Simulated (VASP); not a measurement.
Crystal: RbGe2.

```
Rb Ge
1.0
    -2.23314    2.23314    7.76458
     2.23314   -2.23314    7.76458
     2.23314    2.23314   -7.76458
Rb Ge
2 4
Direct
  0.00000 0.00000 0.00000
  0.75000 0.25000 0.50000
  0.41650 0.41650 0.00000
  0.16650 0.66650 0.50000
  0.33350 0.83350 0.50000
  0.58350 0.58350 0.00000
```

- Program: VASP 6.6.1
- Task: relaxation of cell and atoms
- Functional: PBE
- Potentials or basis: VASP PAW PBE potentials, release 64 (Rb_sv, Ge_d)
- Cutoff: 600 eV
- k mesh: 6 × 6 × 6
- Occupations: gaussian, width 0.1 eV
- Spin: no spin polarisation

At the start: pressure 6.0 GPa; volume 25.81 Å³/atom.

Task: How do energy, volume and symmetry change on relaxing?

Result: Over 9 steps the energy falls by 109.0 meV/atom and the volume is 30.98 Å³/atom (+20.0 %); space group I4_1/amd (No. 141, to 0.1 Å) before and after.

Step by step:
```csv
step,energy change (eV),largest force (eV/Å),pressure (GPa),volume (Å³)
1,0.0000,0.0098,6.03,154.89
2,-0.5081,0.0224,0.73,177.66
3,-0.5349,0.0062,-0.49,186.31
4,-0.5353,0.0079,-0.42,185.58
5,-0.5946,0.0023,-0.31,185.32
6,-0.6505,0.0953,0.08,184.55
7,-0.6509,0.1178,0.14,184.43
8,-0.6540,0.0422,-0.04,185.51
9,-0.6543,0.0191,-0.10,185.86
```

Final structure:
```
CELL_PARAMETERS angstrom
-2.48233 2.48233 7.54064
2.48233 -2.48233 7.54064
2.48233 2.48233 -7.54064
ATOMIC_POSITIONS crystal
Rb 0.00000 0.00000 0.00000
Rb 0.75000 0.25000 0.50000
Ge 0.41562 0.41562 0.00000
Ge 0.16562 0.66562 0.50000
Ge 0.33438 0.83438 0.50000
Ge 0.58438 0.58438 0.00000
```

Caveat: the volume moved by over 15 % at a fixed basis, so the end points are rough.

Timing: the PBE cell relaxation behind this (6 atoms in its input) needed 44 min of wall time on one MPI rank of Intel Xeon 6975P-C (Granite Rapids). Launch command: `mpirun -np 1 vasp_std > vasp.out`. The host was shared, so the time is rough.
